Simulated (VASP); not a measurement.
# TiSi8Mo3 (Cmmm) in VASP: single point with PBE

Aim: the single point of TiSi8Mo3 with PBE.

Program: VASP 6.6.1. These are calculated values, not measurements. Logs are shortened: lines on timing, memory, paths and dates and some standing lists are left out, and cuts for length are marked.

## 1. The cell of the first run

The structure is orthorhombic, space group Cmmm (No. 65). Conventional cell: a = 4.567 Å, b = 7.928 Å, c = 9.100 Å, α = 90.00°, β = 90.00°, γ = 90.00°. Ti (site symmetry mmm) has 10 Si at 2.62 to 2.64 Å and 4 Mo at 3.23 Å within 3.5 Å. Si (site symmetry m2m) has 9 Si at 2.63 to 3.22 Å and 3 Ti at 2.63 to 2.64 Å and 2 Mo at 2.64 Å within 3.5 Å. Within 3.5 Å of Si (site symmetry m) lie 9 Si at 2.62 to 3.23 Å and 1 Ti at 2.62 Å and 4 Mo at 2.63 to 2.65 Å. Si (site symmetry m2m) has 5 Mo at 2.62 to 2.65 Å and 9 Si at 2.63 to 3.23 Å within 3.5 Å. Within 3.5 Å of Mo (site symmetry mm2) lie 10 Si at 2.62 to 2.65 Å and 2 Mo at 3.22 Å and 2 Ti at 3.23 Å. Mo (site symmetry mmm) has 10 Si at 2.63 to 2.65 Å and 4 Mo at 3.22 Å within 3.5 Å.

## 2. Single point, PBE

INCAR reads:

```
  PREC = Accurate
  ENCUT = 500
  EDIFF = 1E-6
  ISMEAR = 0
  SIGMA = 0.1
  LREAL = F
  LASPH = T
  NELM = 120
  ALGO = Normal
  ISIF = 2
  LWAVE = F
  LCHARG = F
  GGA = PE
  NBANDS = 55
  GGA_COMPAT = F
```

KPOINTS reads:

```
regular mesh
0
Gamma
  4 4 2
```

POSCAR reads:

```
TiSi8Mo3
1.0
    2.2833278000     -3.9642367000      0.0000000000
    2.2833278000      3.9642367000      0.0000000000
    0.0000000000      0.0000000000      9.1000944000
Ti Si Mo
1 8 3
Direct
    0.0000000000      0.0000000000      0.0000000000
    0.6676630000      0.3323370000      0.0000000000
    0.1652650000      0.8347350000      0.7503720000
    0.6661590000      0.3338410000      0.5000000000
    0.1652650000      0.8347350000      0.2496280000
    0.3323370000      0.6676630000      0.0000000000
    0.8347350000      0.1652650000      0.7503720000
    0.3338410000      0.6661590000      0.5000000000
    0.8347350000      0.1652650000      0.2496280000
    0.5000000000      0.5000000000      0.7494060000
    0.0000000000      0.0000000000      0.5000000000
    0.5000000000      0.5000000000      0.2505940000
```

Potentials or basis: VASP PAW PBE potentials, release 64 (Ti_sv, Si, Mo_sv).

Started as:

```bash
> cat potpaw_PBE.64/Ti_sv/POTCAR potpaw_PBE.64/Si/POTCAR potpaw_PBE.64/Mo_sv/POTCAR > POTCAR
> mpirun -np 1 vasp_std > vasp.out
```

OUTCAR:

```text
PREC = Accurate
   ENCUT = 500
   EDIFF = 1E-6
   ISMEAR = 0
   LREAL = F
   LASPH = T
   NELM = 120
   ISIF = 2
   GGA = PE

 ion  position               nearest neighbor table
   1  0.000  0.000  0.000-   3 2.62   5 2.62   7 2.62   9 2.62   2 2.63   6 2.63   2 2.64   6 2.64
                             2 2.64   6 2.64
   2  0.668  0.332  0.000-   7 2.63   9 2.63   6 2.63   6 2.63   1 2.63  12 2.64  10 2.64   1 2.64
                             1 2.64   6 2.66
   3  0.165  0.835  0.750-   7 2.62   1 2.62  11 2.63   6 2.63  10 2.63  10 2.63   8 2.64   7 2.65
                             7 2.65  10 2.65
   4  0.666  0.334  0.500-  10 2.62  12 2.62   8 2.63  11 2.64  11 2.64   9 2.64   7 2.64   8 2.64
                             8 2.64  11 2.65
   5  0.165  0.835  0.250-   9 2.62   1 2.62  11 2.63   6 2.63  12 2.63  12 2.63   8 2.64   9 2.65
                             9 2.65  12 2.65
   6  0.332  0.668  0.000-   3 2.63   5 2.63   2 2.63   2 2.63   1 2.63  12 2.64  10 2.64   1 2.64
                             1 2.64   2 2.66
   7  0.835  0.165  0.750-   3 2.62   1 2.62  11 2.63   2 2.63  10 2.63  10 2.63   4 2.64   3 2.65
                             3 2.65  10 2.65
   8  0.334  0.666  0.500-  10 2.62  12 2.62   4 2.63  11 2.64  11 2.64   5 2.64   3 2.64   4 2.64
                             4 2.64  11 2.65
   9  0.835  0.165  0.250-   5 2.62   1 2.62  11 2.63   2 2.63  12 2.63  12 2.63   4 2.64   5 2.65
                             5 2.65  12 2.65
  10  0.500  0.500  0.749-   4 2.62   8 2.62   3 2.63   7 2.63   3 2.63   7 2.63   6 2.64   2 2.64
                             7 2.65   3 2.65  11 3.22  11 3.22
  11  0.000  0.000  0.500-   3 2.63   5 2.63   7 2.63   9 2.63   4 2.64   8 2.64   4 2.64   8 2.64
                             8 2.65   4 2.65  10 3.22  12 3.22  10 3.22  12 3.22
  12  0.500  0.500  0.251-   4 2.62   8 2.62   5 2.63   9 2.63   5 2.63   9 2.63   6 2.64   2 2.64
                             5 2.65   9 2.65  11 3.22  11 3.22

  LATTYP: Found a base centered orthorhombic cell.
 ALAT       =     4.5666556000
 B/A-ratio  =     1.7361662657
 C/A-ratio  =     1.9927262305

  Lattice vectors:

 A1 = (   2.2833278000,  -3.9642367000,   0.0000000000)
 A2 = (   2.2833278000,   3.9642367000,   0.0000000000)
 A3 = (   0.0000000000,   0.0000000000,   9.1000944000)

Analysis of symmetry for initial positions (statically):
=====================================================================
 Subroutine PRICEL returns:
 Original cell was already a primitive cell.

 Routine SETGRP: Setting up the symmetry group for a
 base centered orthorhombic supercell.

 Subroutine GETGRP returns: Found  8 space group operations
 (whereof  8 operations were pure point group operations)
 out of a pool of  8 trial point group operations.

The static configuration has the point symmetry D_2h.

Analysis of symmetry for dynamics (positions and initial velocities):
=====================================================================
 Subroutine PRICEL returns:
 Original cell was already a primitive cell.

 Routine SETGRP: Setting up the symmetry group for a
 base centered orthorhombic supercell.

 Subroutine GETGRP returns: Found  8 space group operations
 (whereof  8 operations were pure point group operations)
 out of a pool of  8 trial point group operations.

The dynamic configuration has the point symmetry D_2h.

 Subroutine INISYM returns: Found  8 space group operations
 (whereof  8 operations are pure point group operations),
 and found     1 'primitive' translations

----------------------------------------------------------------------------------------

                                     Primitive cell

  volume of cell :     164.7418

  direct lattice vectors                    reciprocal lattice vectors
     2.283327800 -3.964236700  0.000000000     0.218978633 -0.126127686  0.000000000
     2.283327800  3.964236700  0.000000000     0.218978633  0.126127686  0.000000000
     0.000000000  0.000000000  9.100094400     0.000000000  0.000000000  0.109888970

  length of vectors
     4.574796002  4.574796002  9.100094400     0.252705035  0.252705035  0.109888970

  position of ions in fractional coordinates (direct lattice)
     0.000000000  0.000000000  0.000000000
     0.667663000  0.332337000  0.000000000
     0.165265000  0.834735000  0.750372000
     0.666159000  0.333841000  0.500000000
     0.165265000  0.834735000  0.249628000
     0.332337000  0.667663000  0.000000000
     0.834735000  0.165265000  0.750372000
     0.333841000  0.666159000  0.500000000
     0.834735000  0.165265000  0.249628000
     0.500000000  0.500000000  0.749406000
     0.000000000  0.000000000  0.500000000
     0.500000000  0.500000000  0.250594000

  ion indices of the primitive-cell ions
   primitive index   ion index
                 1           1
                 2           2
                 3           3
                 4           4
                 5           5
                 6           6
                 7           7
                 8           8
                 9           9
                10          10
                11          11
                12          12

----------------------------------------------------------------------------------------

 KPOINTS: regular mesh

Automatic generation of k-mesh.
 Grid dimensions read from file:
 generate k-points for:    4    4    2

 Generating k-lattice:

  Cartesian coordinates                     Fractional coordinates (reciprocal lattice)
     0.054744658 -0.031531921  0.000000000     0.250000000  0.000000000  0.000000000
     0.054744658  0.031531921  0.000000000     0.000000000  0.250000000  0.000000000
     0.000000000  0.000000000  0.054944485     0.000000000  0.000000000  0.500000000

  Length of vectors
     0.063176259  0.063176259  0.054944485

  Shift w.r.t. Gamma in fractional coordinates (k-lattice)
     0.000000000  0.000000000  0.000000000

 Subroutine IBZKPT returns following result:
 ===========================================

 Found     14 irreducible k-points:

 Following reciprocal coordinates:
            Coordinates               Weight
  0.000000  0.000000  0.000000      1.000000
  0.250000 -0.000000  0.000000      4.000000
  0.500000 -0.000000  0.000000      2.000000
  0.250000  0.250000  0.000000      2.000000
  0.500000  0.250000  0.000000      4.000000
 -0.250000  0.250000  0.000000      2.000000
  0.500000  0.500000  0.000000      1.000000
  0.000000  0.000000  0.500000      1.000000
  0.250000 -0.000000  0.500000      4.000000
  0.500000 -0.000000  0.500000      2.000000
  0.250000  0.250000  0.500000      2.000000
  0.500000  0.250000  0.500000      4.000000
 -0.250000  0.250000  0.500000      2.000000
  0.500000  0.500000  0.500000      1.000000
   k-points           NKPTS =     14   k-points in BZ     NKDIM =     14   number of bands    NBANDS=     55
   number of dos      NEDOS =    301   number of ions     NIONS =     12
   total plane-waves  NPLWV =  90720
   dimension x,y,z NGX =    36 NGY =   36 NGZ =   70
   dimension x,y,z NGXF=    72 NGYF=   72 NGZF=  140
   ions per type =               1   8   3
   NGX,Y,Z   is equivalent  to a cutoff of  13.08, 13.08, 12.79 a.u.
   NGXF,Y,Z  is equivalent  to a cutoff of  26.16, 26.16, 25.58 a.u.
 SYSTEM =  unknown system
   PREC   = accura    normal or accurate (medium, high low for compatibility)
   ISTART =      0    job   : 0-new  1-cont  2-samecut
   ICHARG =      2    charge: 1-file 2-atom 10-const
   ISPIN  =      1    spin polarized calculation?
   LNONCOLLINEAR =      F non collinear calculations
   LSORBIT =      F    spin-orbit coupling
   LASPH  =      T    aspherical Exc in radial PAW
   ENCUT  =  500.0 eV  36.75 Ry    6.06 a.u.   8.34  8.34 16.59*2*pi/ulx,y,z
   NELM   =    120;   NELMIN=  2; NELMDL= -5     # of ELM steps
   EDIFF  = 0.1E-05   stopping-criterion for ELM
   LREAL  =      F    real-space projection
   EDIFFG = 0.1E-04   stopping-criterion for IOM
   NSW    =      0    number of steps for IOM
   IBRION =     -1    ionic relax: 0-MD 1-quasi-New 2-CG
   NFREE  =      0    steps in history (QN), initial steepest desc. (CG)
   ISIF   =      2    stress and relaxation
   ISYM   =      2    0-nonsym 1-usesym 2-fastsym
   POTIM  = 0.5000    time-step for ionic-motion
   TEBEG  =    0.0;   TEEND  =   0.0 temperature during run
   PSTRESS=    0.0 pullay stress
   NELECT =      86.0000    total number of electrons
   NUPDOWN=      -1.0000    fix difference up-down
   EMIN   =  10.00;   EMAX   =-10.00  energy-range for DOS
   EFERMI =   0.00;   METHOD = LEGACY
   ISMEAR =     0;   SIGMA  =   0.10  broadening in eV -4-tet -1-fermi 0-gaus
   EFERMI_NEDOS =   21; number of points for ismear=-14 and -15
   IALGO  =     38    algorithm
   IMIX   =      4    mixing-type and parameters
     AMIX     =   0.40;   BMIX     =  1.00
     AMIX_MAG =   1.60;   BMIX_MAG =  1.00
  volume/ion in A,a.u.               =      13.73        92.64
  Fermi-wavevector in a.u.,A,eV,Ry     =   1.318175  2.490990 23.641284  1.737585
  Thomas-Fermi vector in A             =   2.448164
   LORBIT       =      0    0 simple, 1 ext, 2 COOP (PROOUT), +10 PAW based schemes
   GGA     = PE    functional components
   LHFCALC =     F    Hartree Fock is set to
   AEXX    =    0.0000 exact exchange contribution
   IVDW    =     0    specifies the selected vdW correction
   LEPSILON=     F    determine dielectric tensor
   LRPA    =     F    only Hartree local field effects (RPA)
 non-spin polarized calculation
 Gauss-broadening in eV      SIGMA  =   0.10
  energy-cutoff  :      500.00
  volume of cell :      164.74
 maximum number of plane-waves:      4194
 NGX is ok and might be reduce to    36
   NGX = 17   NGY = 17   NGZ = 33

 number of electron      85.9999983 magnetization

 Free energy of the ion-electron system (eV)
  ---------------------------------------------------
  ext. energy  EPLUGINS =         0.00000000
  ---------------------------------------------------
  free energy    TOTEN  =       -89.63822271 eV

  energy without entropy =      -89.61378408  energy(sigma->0) =      -89.62600339

 E-fermi :  11.3504     XC(G=0): -12.1976

 val. band max:       11.3502824803   @ k =   0.5000   0.2500   0.0000
 cond. band min:      11.3697117132   @ k =   0.5000   0.5000   0.5000
 fundamental gap:      0.0194292330
 Fermi energy:        11.3504158213

 k-point     1 :       0.0000    0.0000    0.0000
  band No.  band energies     occupation
      1     -49.2683      2.00000
      2     -49.2638      2.00000
      3     -49.2326      2.00000
      4     -44.7959      2.00000
      5     -23.4859      2.00000
      6     -23.4778      2.00000
[... 47 lines left out ...]
     54      15.0052      0.00000
     55      15.1783      0.00000

 k-point     2 :       0.2500   -0.0000    0.0000
  band No.  band energies     occupation
      1     -49.2662      2.00000
      2     -49.2637      2.00000
      3     -49.2345      2.00000
      4     -44.7958      2.00000
      5     -23.5000      2.00000
      6     -23.4908      2.00000
[... 47 lines left out ...]
     54      14.9354      0.00000
     55      15.6183      0.00000

 k-point     3 :       0.5000   -0.0000    0.0000
  band No.  band energies     occupation
      1     -49.2637      2.00000
      2     -49.2636      2.00000
      3     -49.2367      2.00000
      4     -44.7957      2.00000
      5     -23.5122      2.00000
      6     -23.5052      2.00000
[... 572 lines left out ...]
 k-point    13 :      -0.2500    0.2500    0.5000
  band No.  band energies     occupation
      1     -49.2681      2.00000
      2     -49.2638      2.00000
      3     -49.2326      2.00000
      4     -44.7958      2.00000
      5     -23.4867      2.00000
      6     -23.4778      2.00000
[... 47 lines left out ...]
     54      14.8750      0.00000
     55      15.0382      0.00000

 k-point    14 :       0.5000    0.5000    0.5000
  band No.  band energies     occupation
      1     -49.2679      2.00000
      2     -49.2637      2.00000
      3     -49.2325      2.00000
      4     -44.7957      2.00000
      5     -23.4881      2.00000
      6     -23.4765      2.00000
[... 47 lines left out ...]
     54      14.3180      0.00000
     55      16.9081      0.00000

------------------------ aborting loop because EDIFF is reached ----------------------------------------

  FORCE on cell =-STRESS in cart. coord.  units (eV):
  Direction    XX          YY          ZZ          XY          YZ          ZX
  --------------------------------------------------------------------------------------
  -------------------------------------------------------------------------------------
  Total        0.3959146     -0.4663006      0.7811376      0.0000000      0.0000000      0.0000000
  in kB        3.8504224     -4.5349532      7.5968646      0.0000000      0.0000000      0.0000000
  external PRESSURE =       2.3041113 kB  Pullay stress =       0.0000000 kB

 VOLUME and BASIS-vectors are now :
 -----------------------------------------------------------------------------
  energy-cutoff  :      500.00
  volume of cell :      164.74
      direct lattice vectors                 reciprocal lattice vectors
     2.283327800 -3.964236700  0.000000000     0.218978633 -0.126127686  0.000000000
     2.283327800  3.964236700  0.000000000     0.218978633  0.126127686  0.000000000
     0.000000000  0.000000000  9.100094400     0.000000000  0.000000000  0.109888970

 POSITION                                       TOTAL-FORCE (eV/Angst)
 -----------------------------------------------------------------------------------
      0.00000      0.00000      0.00000        -0.000000      0.000000      0.000000
      2.28333     -1.32931      0.00000         0.000000      0.215057      0.000000
      2.28333      2.65394      6.82846         0.000000      0.066972     -0.067660
      2.28333     -1.31739      4.55005         0.000000      0.063978      0.000000
      2.28333      2.65394      2.27164         0.000000      0.066972      0.067660
      2.28333      1.32931      0.00000         0.000000     -0.215057      0.000000
      2.28333     -2.65394      6.82846         0.000000     -0.066972     -0.067660
      2.28333      1.31739      4.55005         0.000000     -0.063978      0.000000
      2.28333     -2.65394      2.27164         0.000000     -0.066972      0.067660
      2.28333      0.00000      6.81967         0.000000      0.000000      0.103145
      0.00000      0.00000      4.55005         0.000000      0.000000      0.000000
      2.28333      0.00000      2.28043        -0.000000      0.000000     -0.103145
 -----------------------------------------------------------------------------------
    total drift:                                0.000000      0.000000     -0.000000

  FREE ENERGIE OF THE ION-ELECTRON SYSTEM (eV)
  ---------------------------------------------------
  free  energy   TOTEN  =       -89.6382227095 eV

  energy  without entropy=      -89.6137840776  energy(sigma->0) =      -89.62600339
```

Wall time 3.1 min (1 thread of Intel Xeon (Emerald Rapids), shared host); peak memory 0.34 GiB.

Results:

| Property | Result |
| --- | --- |
| Free energy | -89.6382 eV |
| Pressure | 0.2 GPa |
| Largest force | 0.215 eV/Å |
| Band gap on the k mesh | zero (bands 43 and 44 overlap by 0.33 eV) |

Forces on the atoms (eV/Å):
```
Ti   0.000  0.000  0.000
Si   0.000  0.215  0.000
Si   0.000  0.067 -0.068
Si   0.000  0.064  0.000
Si   0.000  0.067  0.068
Si   0.000 -0.215  0.000
Si   0.000 -0.067 -0.068
Si   0.000 -0.064  0.000
Si   0.000 -0.067  0.068
Mo   0.000  0.000  0.103
Mo   0.000  0.000  0.000
Mo   0.000  0.000 -0.103
```

Stress tensor (GPa, compression positive):
```
 0.39  0.00  0.00
 0.00 -0.45  0.00
 0.00  0.00  0.76
```

Caveat: the k points lie up to 0.40 Å⁻¹ apart.
